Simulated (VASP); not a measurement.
# Si2P (R3m) in VASP: single point with PBE

Aim: the single point of Si2P with PBE.

Program: VASP 6.6.1. These are calculated values, not measurements. Logs are shortened: lines on timing, memory, paths and dates and some standing lists are left out, and cuts for length are marked.

### 1 The cell of the first run

Symmetry: R3m, No. 160, trigonal system. The conventional cell has a = 3.360 Å, b = 3.360 Å, c = 14.308 Å, α = 90.00°, β = 90.00°, γ = 120.00°. Si (site symmetry 3m) has 4 P at 2.45 to 3.27 Å and 10 Si at 2.57 to 3.36 Å within 3.4 Å. Within 3.4 Å of Si (site symmetry 3m) lie 3 P at 2.51 Å and 10 Si at 2.57 to 3.36 Å. Within 3.4 Å of P (site symmetry 3m) lie 7 Si at 2.45 to 3.27 Å and 6 P at 3.36 Å.

The cell was generated, and may not be a known phase.

### 2 Single point, PBE

INCAR

```
PREC     = Accurate       # precision mode
ENCUT    = 500            # plane-wave cutoff, eV
EDIFF    = 1E-6           # SCF threshold, eV
ISMEAR   = 0              # smearing method
SIGMA    = 0.2            # smearing width, eV
LREAL    = F              # projectors in reciprocal space
LASPH    = T              # aspherical terms in the spheres
NELM     = 120            # most SCF steps
ALGO     = Normal         # electronic algorithm
ISIF     = 2              # what is computed and relaxed
LWAVE    = F              # write WAVECAR
LCHARG   = T              # write CHGCAR
GGA      = PE             # functional
LELF     = T              # ELF
LVHAR    = T            
NBANDS   = 14             # bands
GGA_COMPAT= F
```

KPOINTS

```
regular mesh
0
Gamma
  8 8 8
```

POSCAR

```
Si2P
1.0
    1.6801495939      0.9700348190      4.7693469376
   -1.6801495939      0.9700348190      4.7693469376
    0.0000000000     -1.9400696420      4.7693469368
Si P
2 1
Direct
    0.5598394332      0.5598394332      0.5598394332
    0.7753022795      0.7753022795      0.7753022795
    0.3311912673      0.3311912673      0.3311912673
```

Potentials or basis: VASP PAW PBE potentials, release 64 (Si, P).

Command:

```console
$ cat potpaw_PBE.64/Si/POTCAR potpaw_PBE.64/P/POTCAR > POTCAR
$ mpirun -np 1 vasp_std > vasp.out
```

OUTCAR:

```text
PREC = Accurate
   ENCUT = 500
   EDIFF = 1E-6
   ISMEAR = 0
   LREAL = F
   LASPH = T
   NELM = 120
   ISIF = 2
   GGA = PE

 ion  position               nearest neighbor table
   1  0.560  0.560  0.560-   3 2.45   3 2.45   3 2.45   2 2.57   2 2.57   2 2.57   2 3.08
   2  0.775  0.775  0.775-   3 2.51   3 2.51   3 2.51   1 2.57   1 2.57   1 2.57   1 3.08
   3  0.331  0.331  0.331-   1 2.45   1 2.45   1 2.45   2 2.51   2 2.51   2 2.51

  LATTYP: Found a trigonal (rhomboedric) cell.
 ALAT       =     5.1488387447
 COS(alpha) =     0.7870354498

  Lattice vectors:

 A1 = (   1.6801495939,   0.9700348190,   4.7693469376)
 A2 = (  -1.6801495939,   0.9700348190,   4.7693469376)
 A3 = (   0.0000000000,  -1.9400696420,   4.7693469368)

Analysis of symmetry for initial positions (statically):
=====================================================================
 Subroutine PRICEL returns:
 Original cell was already a primitive cell.

 Routine SETGRP: Setting up the symmetry group for a
 trigonal (rhombohedral) supercell.

 Subroutine GETGRP returns: Found  6 space group operations
 (whereof  6 operations were pure point group operations)
 out of a pool of 12 trial point group operations.

The static configuration has the point symmetry C_3v.

Analysis of symmetry for dynamics (positions and initial velocities):
=====================================================================
 Subroutine PRICEL returns:
 Original cell was already a primitive cell.

 Routine SETGRP: Setting up the symmetry group for a
 trigonal (rhombohedral) supercell.

 Subroutine GETGRP returns: Found  6 space group operations
 (whereof  6 operations were pure point group operations)
 out of a pool of 12 trial point group operations.

The dynamic configuration has the point symmetry C_3v.

 Subroutine INISYM returns: Found  6 space group operations
 (whereof  6 operations are pure point group operations),
 and found     1 'primitive' translations

----------------------------------------------------------------------------------------

                                     Primitive cell

  volume of cell :      46.6386

  direct lattice vectors                    reciprocal lattice vectors
     1.680149594  0.970034819  4.769346938     0.297592549  0.171815138  0.069890771
    -1.680149594  0.970034819  4.769346938    -0.297592549  0.171815138  0.069890771
     0.000000000 -1.940069642  4.769346937     0.000000000 -0.343630276  0.069890771

  length of vectors
     5.148838745  5.148838745  5.148838745     0.350665776  0.350665776  0.350665776

  position of ions in fractional coordinates (direct lattice)
     0.559839433  0.559839433  0.559839433
     0.775302279  0.775302279  0.775302279
     0.331191267  0.331191267  0.331191267

  ion indices of the primitive-cell ions
   primitive index   ion index
                 1           1
                 2           2
                 3           3

----------------------------------------------------------------------------------------

 KPOINTS: regular mesh

Automatic generation of k-mesh.
 Grid dimensions read from file:
 generate k-points for:    8    8    8

 Generating k-lattice:

  Cartesian coordinates                     Fractional coordinates (reciprocal lattice)
     0.037199069  0.021476892  0.008736346     0.125000000  0.000000000 -0.000000000
    -0.037199069  0.021476892  0.008736346     0.000000000  0.125000000 -0.000000000
     0.000000000 -0.042953785  0.008736346     0.000000000  0.000000000  0.125000000

  Length of vectors
     0.043833222  0.043833222  0.043833222

  Shift w.r.t. Gamma in fractional coordinates (k-lattice)
     0.000000000  0.000000000  0.000000000

 Subroutine IBZKPT returns following result:
 ===========================================

 Found     65 irreducible k-points:

 Following reciprocal coordinates:
            Coordinates               Weight
  0.000000  0.000000  0.000000      1.000000
  0.125000  0.000000 -0.000000      6.000000
  0.250000  0.000000 -0.000000      6.000000
  0.375000 -0.000000 -0.000000      6.000000
  0.500000  0.000000 -0.000000      3.000000
  0.125000  0.125000 -0.000000      6.000000
[... 16 lines left out ...]
  0.250000  0.125000  0.125000      6.000000
  0.375000  0.125000  0.125000      6.000000
 [... further k-points ...]
   k-points           NKPTS =     65   k-points in BZ     NKDIM =     65   number of bands    NBANDS=     14
   number of dos      NEDOS =    301   number of ions     NIONS =      3
   total plane-waves  NPLWV =  64000
   dimension x,y,z NGX =    40 NGY =   40 NGZ =   40
   dimension x,y,z NGXF=    80 NGYF=   80 NGZF=   80
   ions per type =               2   1
   NGX,Y,Z   is equivalent  to a cutoff of  12.92, 12.92, 12.92 a.u.
   NGXF,Y,Z  is equivalent  to a cutoff of  25.83, 25.83, 25.83 a.u.
 SYSTEM =  unknown system
   PREC   = accura    normal or accurate (medium, high low for compatibility)
   ISTART =      0    job   : 0-new  1-cont  2-samecut
   ICHARG =      2    charge: 1-file 2-atom 10-const
   ISPIN  =      1    spin polarized calculation?
   LNONCOLLINEAR =      F non collinear calculations
   LSORBIT =      F    spin-orbit coupling
   LASPH  =      T    aspherical Exc in radial PAW
   ENCUT  =  500.0 eV  36.75 Ry    6.06 a.u.   9.39  9.39  9.39*2*pi/ulx,y,z
   NELM   =    120;   NELMIN=  2; NELMDL= -5     # of ELM steps
   EDIFF  = 0.1E-05   stopping-criterion for ELM
   LREAL  =      F    real-space projection
   EDIFFG = 0.1E-04   stopping-criterion for IOM
   NSW    =      0    number of steps for IOM
   IBRION =     -1    ionic relax: 0-MD 1-quasi-New 2-CG
   NFREE  =      0    steps in history (QN), initial steepest desc. (CG)
   ISIF   =      2    stress and relaxation
   ISYM   =      2    0-nonsym 1-usesym 2-fastsym
   POTIM  = 0.5000    time-step for ionic-motion
   TEBEG  =    0.0;   TEEND  =   0.0 temperature during run
   PSTRESS=    0.0 pullay stress
   NELECT =      13.0000    total number of electrons
   NUPDOWN=      -1.0000    fix difference up-down
   EMIN   =  10.00;   EMAX   =-10.00  energy-range for DOS
   EFERMI =   0.00;   METHOD = LEGACY
   ISMEAR =     0;   SIGMA  =   0.20  broadening in eV -4-tet -1-fermi 0-gaus
   EFERMI_NEDOS =   21; number of points for ismear=-14 and -15
   IALGO  =     38    algorithm
   IMIX   =      4    mixing-type and parameters
     AMIX     =   0.40;   BMIX     =  1.00
     AMIX_MAG =   1.60;   BMIX_MAG =  1.00
  volume/ion in A,a.u.               =      15.55       104.91
  Fermi-wavevector in a.u.,A,eV,Ry     =   1.069402  2.020876 15.559890  1.143620
  Thomas-Fermi vector in A             =   2.205080
   LORBIT       =      0    0 simple, 1 ext, 2 COOP (PROOUT), +10 PAW based schemes
   GGA     = PE    functional components
   LHFCALC =     F    Hartree Fock is set to
   AEXX    =    0.0000 exact exchange contribution
   IVDW    =     0    specifies the selected vdW correction
   LEPSILON=     F    determine dielectric tensor
   LRPA    =     F    only Hartree local field effects (RPA)
 non-spin polarized calculation
 Gauss-broadening in eV      SIGMA  =   0.20
  energy-cutoff  :      500.00
  volume of cell :       46.64
 maximum number of plane-waves:      1198
 NGX is ok and might be reduce to    40

 number of electron      13.0000000 magnetization

 Free energy of the ion-electron system (eV)
  ---------------------------------------------------
  ext. energy  EPLUGINS =         0.00000000
  ---------------------------------------------------
  free energy    TOTEN  =       -15.44049639 eV

  energy without entropy =      -15.41884738  energy(sigma->0) =      -15.42967188

 E-fermi :   9.0176     XC(G=0): -10.8460

 val. band max:        9.0165707658   @ k =   0.1250   0.1250  -0.0000
 cond. band min:       9.0329155973   @ k =  -0.3750   0.2500   0.1250
 fundamental gap:      0.0163448316
 Fermi energy:         9.0176247867

 k-point     1 :       0.0000    0.0000    0.0000
  band No.  band energies     occupation
      1      -5.8594      2.00000
      2       0.4637      2.00000
      3       0.8531      2.00000
      4       8.4208      1.99998
      5       8.4208      1.99998
      6      11.0774      0.00000
      7      11.0774      0.00000
      8      11.6032      0.00000
      9      13.0519      0.00000
     10      13.0519      0.00000
     11      13.8486      0.00000
     12      15.2375      0.00000
     13      15.2375      0.00000
     14      16.1860      0.00000

 k-point     2 :       0.1250    0.0000   -0.0000
  band No.  band energies     occupation
      1      -5.6037      2.00000
      2       0.3693      2.00000
      3       1.4239      2.00000
      4       6.5694      2.00000
      5       7.9671      2.00000
      6       9.3903      0.00841
      7      10.5012      0.00000
      8      11.9586      0.00000
      9      13.0765      0.00000
     10      13.7232      0.00000
     11      13.9458      0.00000
     12      15.8950      0.00000
     13      16.4257      0.00000
     14      17.1541      0.00000

 k-point     3 :       0.2500    0.0000   -0.0000
  band No.  band energies     occupation
      1      -4.8502      2.00000
      2       0.5856      2.00000
      3       2.4594      2.00000
      4       4.0010      2.00000
      5       7.0123      2.00000
      6       7.2179      2.00000
      7       9.4634      0.00162
      8      10.8494      0.00000
      9      11.5891      0.00000
     10      13.9174      0.00000
     11      15.5296      0.00000
     12      16.7824      0.00000
     13      17.6200      0.00000
     14      18.2257      0.00000
[... 324 lines left out ...]
 k-point    23 :       0.2500    0.1250    0.1250
  band No.  band energies     occupation
      1      -5.4707      2.00000
      2      -0.8979      2.00000
      3       2.9719      2.00000
      4       6.3927      2.00000
      5       8.0381      2.00000
      6       9.9954      0.00000
      7      10.3481      0.00000
      8      11.6919      0.00000
      9      13.0462      0.00000
     10      13.4553      0.00000
     11      13.9262      0.00000
     12      15.4417      0.00000
     13      15.9351      0.00000
     14      16.8179      0.00000

 k-point    24 :       0.3750    0.1250    0.1250
  band No.  band energies     occupation
      1      -4.6732      2.00000
      2      -0.5758      2.00000
      3       3.2491      2.00000
      4       4.5568      2.00000
      5       7.2543      2.00000
      6       7.9229      2.00000
      7       9.3931      0.00793
      8      10.0643      0.00000
      9      11.9831      0.00000
     10      12.8507      0.00000
     11      15.2626      0.00000
     12      15.2627      0.00000
     13      16.9845      0.00000
     14      18.9747      0.00000

 [... further k-points ...]

------------------------ aborting loop because EDIFF is reached ----------------------------------------

  FORCE on cell =-STRESS in cart. coord.  units (eV):
  Direction    XX          YY          ZZ          XY          YZ          ZX
  --------------------------------------------------------------------------------------
  -------------------------------------------------------------------------------------
  Total        0.0374802      0.0374802     -0.1102044      0.0000000      0.0000000      0.0000000
  in kB        1.2875587      1.2875587     -3.7858545      0.0000000      0.0000000      0.0000000
  external PRESSURE =      -0.4035790 kB  Pullay stress =       0.0000000 kB

 VOLUME and BASIS-vectors are now :
 -----------------------------------------------------------------------------
  energy-cutoff  :      500.00
  volume of cell :       46.64
      direct lattice vectors                 reciprocal lattice vectors
     1.680149594  0.970034819  4.769346938     0.297592549  0.171815138  0.069890771
    -1.680149594  0.970034819  4.769346938    -0.297592549  0.171815138  0.069890771
     0.000000000 -1.940069642  4.769346937     0.000000000 -0.343630276  0.069890771

 POSITION                                       TOTAL-FORCE (eV/Angst)
 -----------------------------------------------------------------------------------
      0.00000     -0.00000      8.01021         0.000000     -0.000000      0.011232
      0.00000     -0.00000     11.09306         0.000000     -0.000000      0.067252
      0.00000     -0.00000      4.73870         0.000000      0.000000     -0.078483
 -----------------------------------------------------------------------------------
    total drift:                               -0.000000     -0.000000      0.000040

  FREE ENERGIE OF THE ION-ELECTRON SYSTEM (eV)
  ---------------------------------------------------
  free  energy   TOTEN  =       -15.4404963903 eV

  energy  without entropy=      -15.4188473770  energy(sigma->0) =      -15.42967188
```

It took 66 s on 1 thread of Intel Xeon 8481C, shared host; peak memory 0.24 GiB.

Results:

```
Free energy            : -15.4405 eV
Pressure               : 0.0 GPa
Largest force          : 0.078 eV/Å
Band gap on the k mesh : zero (an odd number of electrons rules out a gap without spin polarisation)
```

Forces in eV/Å, atoms in the order of the input:
```
Si   0.000  0.000  0.011
Si   0.000  0.000  0.067
P    0.000  0.000 -0.078
```

Stress tensor (GPa, compression positive):
```
 0.13  0.00  0.00
 0.00  0.13  0.00
 0.00  0.00 -0.38
```

Levels at points of the mesh, in eV from the Fermi level:
| k point | band 4 | band 5 | band 6 | band 7 | band 8 | band 9 |
| --- | --- | --- | --- | --- | --- | --- |
| (0.00, 0.00, 0.00) | -0.60 | -0.60 | 2.06 | 2.06 | 2.59 | 4.03 |
| (0.50, 0.00, 0.00) | -5.96 | -2.77 | -2.52 | -1.66 | -0.56 | 1.49 |
| (0.50, 0.50, 0.00) | -6.67 | -3.21 | -0.77 | -0.40 | 1.42 | 2.57 |
| (0.50, 0.50, 0.50) | -0.85 | -0.85 | 0.07 | 2.36 | 2.36 | 2.97 |

Caveat: an odd number of electrons without spin polarisation forces a metal; a magnetic or distorted state may lie lower.
